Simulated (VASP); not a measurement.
A run of VASP 6.6.1 is set up as follows.

The input INCAR:

```
PREC = Accurate ; ENCUT = 400
EDIFF = 1E-6 ; ISMEAR = 0
SIGMA = 0.02 ; LREAL = F
LASPH = T ; NELM = 120
ALGO = Normal ; ISIF = 2
LWAVE = F ; LCHARG = F
LDIPOL = T ; IDIPOL = 3
DIPOL = 0.5 0.5 0.500 ; GGA = PE
IVDW = 12 ; NBANDS = 19
GGA_COMPAT = F ; NELMDL = -8
```

KPOINTS

```
Automatic mesh
0
Gamma
  9 9 1
```

File POSCAR:

```
ZrS2
1.0
    3.5280000000      0.0000000000      0.0000000000
   -1.7640000000      3.0553376246      0.0000000000
    0.0000000000      0.0000000000     32.0000000000
Zr S
1 2
Direct
    0.0000000000      0.0000000000      0.5000000000
    0.3333333333      0.6666666667      0.5426250000
    0.6666666667      0.3333333333      0.4573750000
```

Potentials or basis: VASP PAW PBE potentials, release 64 (Zr_sv, S).

Command:

```console
$ cat potpaw_PBE.64/Zr_sv/POTCAR potpaw_PBE.64/S/POTCAR > POTCAR
$ mpirun -np 1 vasp_std > vasp.out
```

Task: Estimate the band gap on the k mesh.

Result: 1.19 eV (least direct gap 1.65 eV).

Task: What does it give for the dispersion energy per atom?

Result: -0.269 eV.

Task: Estimate the largest force.

Result: 2.052 eV/Å.

Forces on the atoms (eV/Å):
```
Zr   0.000  0.000  0.000
S    0.000  0.000  2.052
S    0.000  0.000 -2.052
```

Timing: the PBE+D3(BJ) single point behind this (3 atoms in its input) took 2 min (wall time) on one MPI rank of Intel Xeon (Emerald Rapids). The host was shared with other jobs.
